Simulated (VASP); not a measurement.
# V (Im-3m) in VASP: a series of runs

V is run at these levels: PBE+D4; tasks: single point.

Everything below comes from runs of VASP 6.6.1. Logs are shortened: lines on timing, memory, paths and dates and some standing lists are left out, and cuts for length are marked.

## 1. The cell of the first run

It takes space group Im-3m (No. 229, cubic). The conventional cell has a = 3.029 Å, b = 3.029 Å, c = 3.029 Å, α = 90.00°, β = 90.00°, γ = 90.00°. V (site symmetry m-3m) has 14 V at 2.62 to 3.03 Å within 3.5 Å.

## 2. Single point, PBE+D4, collinear spin, ferromagnetic start

File INCAR:

```
SYSTEM = V
PREC = Accurate ; ENCUT = 500
EDIFF = 1E-6 ; ISMEAR = -1
SIGMA = 0.025 ; LREAL = .FALSE.
LASPH = .TRUE. ; NELM = 200
ALGO = Normal ; ISIF = 2
LWAVE = .FALSE. ; LCHARG = .FALSE.
ISPIN = 2 ; MAGMOM = 1.5
LORBIT = 11 ; LMAXMIX = 4
GGA = PE ; IVDW = 13
NBANDS = 16 ; GGA_COMPAT = .FALSE.
```

File KPOINTS:

```
Automatic mesh
0
Gamma
  11 11 11
  0.5 0.5 0.5
```

File POSCAR:

```
V
1.0
   -1.5143500000      1.5143500000      1.5143500000
    1.5143500000     -1.5143500000      1.5143500000
    1.5143500000      1.5143500000     -1.5143500000
V
1
Direct
    0.0000000000      0.0000000000      0.0000000000
```

Potentials or basis: VASP PAW PBE potentials, release 64 (V_sv).

Started as:

```bash
> cat potpaw_PBE.64/V_sv/POTCAR > POTCAR
> mpirun -np 1 vasp_std > vasp.out
```

OUTCAR:

```text
SYSTEM = V
   PREC = Accurate
   ENCUT = 500
   EDIFF = 1E-6
   ISMEAR = -1
   LREAL = .FALSE.
   LASPH = .TRUE.
   NELM = 200
   ISIF = 2
   ISPIN = 2
   LORBIT = 11
   GGA = PE
   IVDW = 13

 ion  position               nearest neighbor table
   1  0.000  0.000  0.000-

  LATTYP: Found a body centered cubic cell.
 ALAT       =     3.0287000000

  Lattice vectors:

 A1 = (  -1.5143500000,   1.5143500000,   1.5143500000)
 A2 = (   1.5143500000,  -1.5143500000,   1.5143500000)
 A3 = (   1.5143500000,   1.5143500000,  -1.5143500000)

Analysis of symmetry for initial positions (statically):
=====================================================================
 Subroutine PRICEL returns:
 Original cell was already a primitive cell.

 Routine SETGRP: Setting up the symmetry group for a
 body centered cubic supercell.

 Subroutine GETGRP returns: Found 48 space group operations
 (whereof 48 operations were pure point group operations)
 out of a pool of 48 trial point group operations.

The static configuration has the point symmetry O_h .

Analysis of symmetry for dynamics (positions and initial velocities):
=====================================================================
 Subroutine PRICEL returns:
 Original cell was already a primitive cell.

 Routine SETGRP: Setting up the symmetry group for a
 body centered cubic supercell.

 Subroutine GETGRP returns: Found 48 space group operations
 (whereof 48 operations were pure point group operations)
 out of a pool of 48 trial point group operations.

The dynamic configuration has the point symmetry O_h .

Analysis of structural, dynamic, and magnetic symmetry:
=====================================================================
 Subroutine PRICEL returns:
 Original cell was already a primitive cell.

 Routine SETGRP: Setting up the symmetry group for a
 body centered cubic supercell.

 Subroutine GETGRP returns: Found 48 space group operations
 (whereof 48 operations were pure point group operations)
 out of a pool of 48 trial point group operations.

The overall configuration has the point symmetry O_h .

 Subroutine INISYM returns: Found 48 space group operations
 (whereof 48 operations are pure point group operations),
 and found     1 'primitive' translations

----------------------------------------------------------------------------------------

                                     Primitive cell

  volume of cell :      13.8912

  direct lattice vectors                    reciprocal lattice vectors
    -1.514350000  1.514350000  1.514350000     0.000000000  0.330174662  0.330174662
     1.514350000 -1.514350000  1.514350000     0.330174662  0.000000000  0.330174662
     1.514350000  1.514350000 -1.514350000     0.330174662  0.330174662  0.000000000

  length of vectors
     2.622931140  2.622931140  2.622931140     0.466937486  0.466937486  0.466937486

  position of ions in fractional coordinates (direct lattice)
     0.000000000  0.000000000  0.000000000

  ion indices of the primitive-cell ions
   primitive index   ion index
                 1           1

----------------------------------------------------------------------------------------

 KPOINTS: Automatic mesh

Automatic generation of k-mesh.
 Grid dimensions read from file:
 generate k-points for:   11   11   11

 Generating k-lattice:

  Cartesian coordinates                     Fractional coordinates (reciprocal lattice)
     0.000000000  0.030015878  0.030015878     0.090909091  0.000000000  0.000000000
     0.030015878  0.000000000  0.030015878     0.000000000  0.090909091  0.000000000
     0.030015878  0.030015878  0.000000000     0.000000000  0.000000000  0.090909091

  Length of vectors
     0.042448862  0.042448862  0.042448862

  Shift w.r.t. Gamma in fractional coordinates (k-lattice)
     0.500000000  0.500000000  0.500000000

 Subroutine IBZKPT returns following result:
 ===========================================

 Found     56 irreducible k-points:

 Following reciprocal coordinates:
            Coordinates               Weight
  0.045455  0.045455  0.045455      8.000000
  0.136364  0.045455  0.045455     24.000000
  0.227273  0.045455  0.045455     24.000000
  0.318182  0.045455  0.045455     24.000000
  0.409091  0.045455  0.045455     24.000000
 -0.045455  0.045455  0.045455      6.000000
[... 16 lines left out ...]
 -0.409091  0.500000  0.045455     48.000000
 -0.318182  0.500000  0.045455     48.000000
 [... further k-points ...]
   k-points           NKPTS =     56   k-points in BZ     NKDIM =     56   number of bands    NBANDS=     16
   number of dos      NEDOS =    301   number of ions     NIONS =      1
   total plane-waves  NPLWV =   8000
   dimension x,y,z NGX =    20 NGY =   20 NGZ =   20
   dimension x,y,z NGXF=    40 NGYF=   40 NGZF=   40
   ions per type =               1
   NGX,Y,Z   is equivalent  to a cutoff of  12.68, 12.68, 12.68 a.u.
   NGXF,Y,Z  is equivalent  to a cutoff of  25.35, 25.35, 25.35 a.u.
 SYSTEM =  V
   PREC   = accura    normal or accurate (medium, high low for compatibility)
   ISTART =      0    job   : 0-new  1-cont  2-samecut
   ICHARG =      2    charge: 1-file 2-atom 10-const
   ISPIN  =      2    spin polarized calculation?
   LNONCOLLINEAR =      F non collinear calculations
   LSORBIT =      F    spin-orbit coupling
   LASPH  =      T    aspherical Exc in radial PAW
   ENCUT  =  500.0 eV  36.75 Ry    6.06 a.u.   4.78  4.78  4.78*2*pi/ulx,y,z
   NELM   =    200;   NELMIN=  2; NELMDL= -5     # of ELM steps
   EDIFF  = 0.1E-05   stopping-criterion for ELM
   LREAL  =      F    real-space projection
   EDIFFG = 0.1E-04   stopping-criterion for IOM
   NSW    =      0    number of steps for IOM
   IBRION =     -1    ionic relax: 0-MD 1-quasi-New 2-CG
   NFREE  =      0    steps in history (QN), initial steepest desc. (CG)
   ISIF   =      2    stress and relaxation
   ISYM   =      2    0-nonsym 1-usesym 2-fastsym
   POTIM  = 0.5000    time-step for ionic-motion
   TEBEG  =    0.0;   TEEND  =   0.0 temperature during run
   PSTRESS=    0.0 pullay stress
   NELECT =      13.0000    total number of electrons
   NUPDOWN=      -1.0000    fix difference up-down
   EMIN   =  10.00;   EMAX   =-10.00  energy-range for DOS
   EFERMI =   0.00;   METHOD = LEGACY
   ISMEAR =    -1;   SIGMA  =   0.03  broadening in eV -4-tet -1-fermi 0-gaus
   EFERMI_NEDOS =   21; number of points for ismear=-14 and -15
   IALGO  =     38    algorithm
   IMIX   =      4    mixing-type and parameters
     AMIX     =   0.40;   BMIX     =  1.00
     AMIX_MAG =   1.60;   BMIX_MAG =  1.00
  volume/ion in A,a.u.               =      13.89        93.74
  Fermi-wavevector in a.u.,A,eV,Ry     =   1.601313  3.026044 34.888125  2.564205
  Thomas-Fermi vector in A             =   2.698311
   LORBIT       =     11    0 simple, 1 ext, 2 COOP (PROOUT), +10 PAW based schemes
   GGA     = PE    functional components
   LHFCALC =     F    Hartree Fock is set to
   AEXX    =    0.0000 exact exchange contribution
   IVDW    =    13    specifies the selected vdW correction
   LEPSILON=     F    determine dielectric tensor
   LRPA    =     F    only Hartree local field effects (RPA)
 spin polarized calculation
  energy-cutoff  :      500.00
  volume of cell :       13.89
 maximum number of plane-waves:       370
   NGX =  9   NGY =  9   NGZ =  9

 number of electron      12.9999997 magnetization      -0.0006714

 number of electron      12.9999997 magnetization       0.0009991

 Free energy of the ion-electron system (eV)
  ---------------------------------------------------
  ext. energy  EPLUGINS =         0.00000000
  ---------------------------------------------------
  free energy    TOTEN  =        -8.98917621 eV

  energy without entropy =       -8.98497603  energy(sigma->0) =       -8.98707612

 E-fermi :   9.3230     XC(G=0): -12.7413

 val. band max:        9.2886083382   @ k =  -0.3182   0.3182   0.0455
 cond. band min:       9.3318128998   @ k =   0.1364   0.0455   0.0455
 fundamental gap:      0.0432045616
 Fermi energy:         9.3230397295

 spin component 1

 k-point     1 :       0.0455    0.0455    0.0455
  band No.  band energies     occupation
      1     -54.4318      1.00000
      2     -27.9066      1.00000
      3     -27.8108      1.00000
      4     -27.8108      1.00000
      5       3.2887      1.00000
      6       9.5567      0.00009
[... 8 lines left out ...]
     15      36.2920      0.00000
     16      36.2920      0.00000

 k-point     2 :       0.1364    0.0455    0.0455
  band No.  band energies     occupation
      1     -54.3962      1.00000
      2     -28.0773      1.00000
      3     -27.8641      1.00000
      4     -27.8130      1.00000
      5       4.1695      1.00000
      6       9.1941      0.99429
[... 8 lines left out ...]
     15      35.9859      0.00000
     16      37.5947      0.00000

 k-point     3 :       0.2273    0.0455    0.0455
  band No.  band energies     occupation
      1     -54.3493      1.00000
      2     -28.2867      1.00000
      3     -27.9432      1.00000
      4     -27.8161      1.00000
      5       5.3506      1.00000
      6       8.7769      1.00000
[... 8 lines left out ...]
     15      36.6344      0.00000
     16      37.1335      0.00000
[... 362 lines left out ...]
 k-point    23 :      -0.4091    0.5000    0.0455
  band No.  band energies     occupation
      1     -54.2707      1.00000
      2     -28.5631      1.00000
      3     -28.0931      1.00000
      4     -27.8552      1.00000
      5       6.6041      1.00000
      6       8.4584      1.00000
[... 8 lines left out ...]
     15      35.6605      0.00000
     16      37.4054      0.00000

 k-point    24 :      -0.3182    0.5000    0.0455
  band No.  band energies     occupation
      1     -54.2681      1.00000
      2     -28.4821      1.00000
      3     -28.1584      1.00000
      4     -27.8876      1.00000
      5       7.1444      1.00000
      6       8.3150      1.00000
[... 8 lines left out ...]
     15      34.6636      0.00000
     16      40.7374      0.00000

 [... further k-points ...]

 spin component 2

 k-point     1 :       0.0455    0.0455    0.0455
  band No.  band energies     occupation
      1     -54.4310      1.00000
      2     -27.9058      1.00000
      3     -27.8099      1.00000
      4     -27.8099      1.00000
      5       3.2893      1.00000
      6       9.5572      0.00009
[... 8 lines left out ...]
     15      36.2929      0.00000
     16      36.2929      0.00000

 k-point     2 :       0.1364    0.0455    0.0455
  band No.  band energies     occupation
      1     -54.3954      1.00000
      2     -28.0765      1.00000
      3     -27.8632      1.00000
      4     -27.8122      1.00000
      5       4.1702      1.00000
      6       9.1946      0.99416
[... 8 lines left out ...]
     15      35.9867      0.00000
     16      37.5953      0.00000

 k-point     3 :       0.2273    0.0455    0.0455
  band No.  band energies     occupation
      1     -54.3485      1.00000
      2     -28.2859      1.00000
      3     -27.9423      1.00000
      4     -27.8152      1.00000
      5       5.3512      1.00000
      6       8.7775      1.00000
[... 8 lines left out ...]
     15      36.6350      0.00000
     16      37.1342      0.00000
[... 362 lines left out ...]
 k-point    23 :      -0.4091    0.5000    0.0455
  band No.  band energies     occupation
      1     -54.2699      1.00000
      2     -28.5622      1.00000
      3     -28.0922      1.00000
      4     -27.8544      1.00000
      5       6.6047      1.00000
      6       8.4589      1.00000
[... 8 lines left out ...]
     15      35.6611      0.00000
     16      37.4061      0.00000

 k-point    24 :      -0.3182    0.5000    0.0455
  band No.  band energies     occupation
      1     -54.2673      1.00000
      2     -28.4812      1.00000
      3     -28.1576      1.00000
      4     -27.8867      1.00000
      5       7.1450      1.00000
      6       8.3157      1.00000
[... 8 lines left out ...]
     15      34.6642      0.00000
     16      40.7381      0.00000

 [... further k-points ...]

------------------------ aborting loop because EDIFF is reached ----------------------------------------

  DFT-D4 for vdW energy calculation

  Edisp (eV):   -0.31787

  FORCE on cell =-STRESS in cart. coord.  units (eV):
  Direction    XX          YY          ZZ          XY          YZ          ZX
  --------------------------------------------------------------------------------------
  -------------------------------------------------------------------------------------
  Total      -0.75364    -0.75364    -0.75364    -0.00000    -0.00000    -0.00000
  in kB     -86.92306   -86.92306   -86.92306    -0.00000    -0.00000    -0.00000
  external pressure =      -86.92 kB  Pullay stress =        0.00 kB

 VOLUME and BASIS-vectors are now :
 -----------------------------------------------------------------------------
  energy-cutoff  :      500.00
  volume of cell :       13.89
      direct lattice vectors                 reciprocal lattice vectors
    -1.514350000  1.514350000  1.514350000     0.000000000  0.330174662  0.330174662
     1.514350000 -1.514350000  1.514350000     0.330174662  0.000000000  0.330174662
     1.514350000  1.514350000 -1.514350000     0.330174662  0.330174662  0.000000000

 POSITION                                       TOTAL-FORCE (eV/Angst)
 -----------------------------------------------------------------------------------
      0.00000      0.00000      0.00000        -0.000000      0.000000      0.000000
 -----------------------------------------------------------------------------------
    total drift:                                0.000000     -0.000000     -0.000000

  FREE ENERGIE OF THE ION-ELECTRON SYSTEM (eV)
  ---------------------------------------------------
  free  energy   TOTEN  =        -9.3070480268 eV

  energy  without entropy=       -9.3028478440  energy(sigma->0) =       -9.30494794

 total charge

# of ion       s       p       d       tot
------------------------------------------
    1        2.333   6.215   3.047  11.596

 magnetization (x)

# of ion       s       p       d       tot
------------------------------------------
    1        0.000   0.000   0.000   0.001
```

It took 31 s on 1 thread of Intel Xeon (Emerald Rapids), shared host; peak memory 0.14 GiB.

Results:

```
Free energy                                           : -9.3070 eV
Pressure                                              : -8.7 GPa
Net moment                                            : 0.00 μB per cell
Valence electrons inside the program's atomic spheres : V 11.60
Dispersion energy per atom                            : -0.318 eV
```

Caveat: the cell stands under tension; the moments typed at the start vanished in this run.

## 3. Single point, PBE+D4, collinear spin, ferromagnetic start

File INCAR:

```
ALGO = Normal ; EDIFF = 1E-6
ENCUT = 500 ; GGA = PE
GGA_COMPAT = False ; ISIF = 2
ISMEAR = -1 ; ISPIN = 2
IVDW = 13 ; LASPH = True
LCHARG = True ; LELF = True
LMAXMIX = 4 ; LORBIT = 11
LREAL = False ; LVHAR = True
LWAVE = False ; MAGMOM = 1.5
NBANDS = 16 ; NELM = 200
PREC = Accurate ; SIGMA = 0.15
```

KPOINTS is that of step 2.

POSCAR is that of step 2.

Potentials or basis: VASP PAW PBE potentials, release 64 (V_sv).

Started as:

```bash
> cat potpaw_PBE.64/V_sv/POTCAR > POTCAR
> mpirun -np 1 vasp_std > vasp.out
```

It took 39 s on 1 thread of Intel Xeon 8481C, shared host; peak memory 0.14 GiB.

It converged, with:

```yaml
Free_energy: -9.3694 eV
Pressure: -8.2 GPa
Net_moment: 0.00 μB per cell
Valence_electrons_inside_the_program's_atomic_spheres: V 11.60
Dispersion_energy_per_atom: -0.318 eV
```

Levels at points of the mesh, in eV from the Fermi level:
Spin up:
```csv
k point,band 4,band 5,band 6,band 7,band 8,band 9
"(0.50, 0.50, 0.50)",-37.70,-2.89,-2.89,3.54,3.54,3.54
```
Spin down:
```
           k point  band 2  band 3  band 4  band 5  band 6  band 7  band 8  band 9  band 10  band 11
(0.50, 0.50, 0.50)  -37.70  -37.70  -37.70   -2.89   -2.89    3.54    3.54    3.54     9.88     9.88
```

Caveat: the cell stands under tension; the moments typed at the start vanished in this run.

## 4. Single point, PBE+D4, collinear spin, ferromagnetic start

File INCAR:

```
ALGO = Normal
EDIFF = 1E-6
ENCUT = 500
GGA = PE
GGA_COMPAT = F
ISIF = 2
ISMEAR = -1
ISPIN = 2
IVDW = 13
LASPH = T
LCHARG = F
LMAXMIX = 4
LORBIT = 11
LREAL = F
LWAVE = F
MAGMOM = 1.5
NBANDS = 16
NELM = 200
PREC = Accurate
SIGMA = 0.25
```

KPOINTS is that of step 3.

POSCAR is that of step 3.

Started as:

```bash
> cat potpaw_PBE.64/V_sv/POTCAR > POTCAR
> mpirun -np 1 vasp_std > vasp.out
```

Run time: 28 s. Hardware: 1 thread of Intel Xeon 8481C, shared host; peak memory 0.14 GiB.

The run converged. Its results:

```
Free energy                                           : -9.4720 eV
Pressure                                              : -6.9 GPa
Net moment                                            : 0.00 μB per cell
Valence electrons inside the program's atomic spheres : V 11.60
Dispersion energy per atom                            : -0.318 eV
```

Levels at points of the mesh, in eV from the Fermi level:
Spin up:
| k point | band 4 | band 5 | band 6 | band 7 | band 8 | band 9 | band 10 | band 11 |
| --- | --- | --- | --- | --- | --- | --- | --- | --- |
| (0.50, 0.50, 0.50) | -37.75 | -2.95 | -2.95 | 3.49 | 3.49 | 3.49 | 9.82 | 9.82 |
Spin down:
```
           k point  band 5  band 6  band 7  band 8  band 9  band 10
(0.50, 0.50, 0.50)   -2.95   -2.95    3.49    3.49    3.49     9.82
```

Caveat: the cell stands under tension; so wide a smearing shifts energies and pressures; the moments typed at the start vanished in this run.

[end of part 1 of 2]
